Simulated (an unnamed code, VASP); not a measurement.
**One calculation of Hg, two programs**

```
CELL_PARAMETERS angstrom
3.19548 0.00000 0.00000
-1.59774 2.76737 0.00000
0.00000 0.00000 10.43645
ATOMIC_POSITIONS crystal
Hg 0.00000 0.00000 0.00000
Hg 0.00000 0.00000 0.50000
Hg 0.33333 0.66667 0.25000
Hg 0.66667 0.33333 0.75000
```

Alike in both runs: task relaxation of cell and atoms; functional BLYP; k mesh 11 × 11 × 3; occupations fermi-dirac, width 0.1 eV; no spin polarisation.

|  | VASP | unnamed code |
| --- | --- | --- |
| version | VASP 6.6.1 | unnamed code |
| potentials or method | VASP PAW PBE potentials, release 64 (Hg_sv_GW) | plane waves (420 eV) with PAW, scalar-relativistic |
| plane-wave cutoff (eV) | 550 | 420 |
| valence electrons in the cell | 80 | 80 |

|  | VASP | unnamed code | unnamed code less VASP |
| --- | --- | --- | --- |
| relaxed volume (Å³/atom) | 33.11 | 154.57 | +121.454 |
| relaxed length of the cell vector where the two differ most in proportion (Å) | 3.626 | 6.084 | +2.4582 |

VASP's potentials were made for PBE, not for BLYP. One of these differences is far larger than is usual between the two programs; its cause wasn't traced.

Neither program's run includes spin-orbit coupling. Noted on VASP's run: the volume moved by over 15 %.

Time and hardware:

|  | VASP | unnamed code |
| --- | --- | --- |
| wall time | not given | 150 s |
| run on | 1 core | 2 threads |
| processor | Intel Xeon Platinum 8488C (Sapphire Rapids) | Intel Xeon 6975P-C (Granite Rapids) |
| launch command | `mpirun -np 1 vasp_std > vasp.out` | `dft run input.yaml --threads 2 --pin off --max-ram 5120MiB --backend cpu --events-out ev --progress --plain --runs-dir out` |

Each run was timed once on a host shared with other jobs, which can slow it. The unnamed code's time covers its whole relaxation, of 33 steps. The unnamed code was a development build.
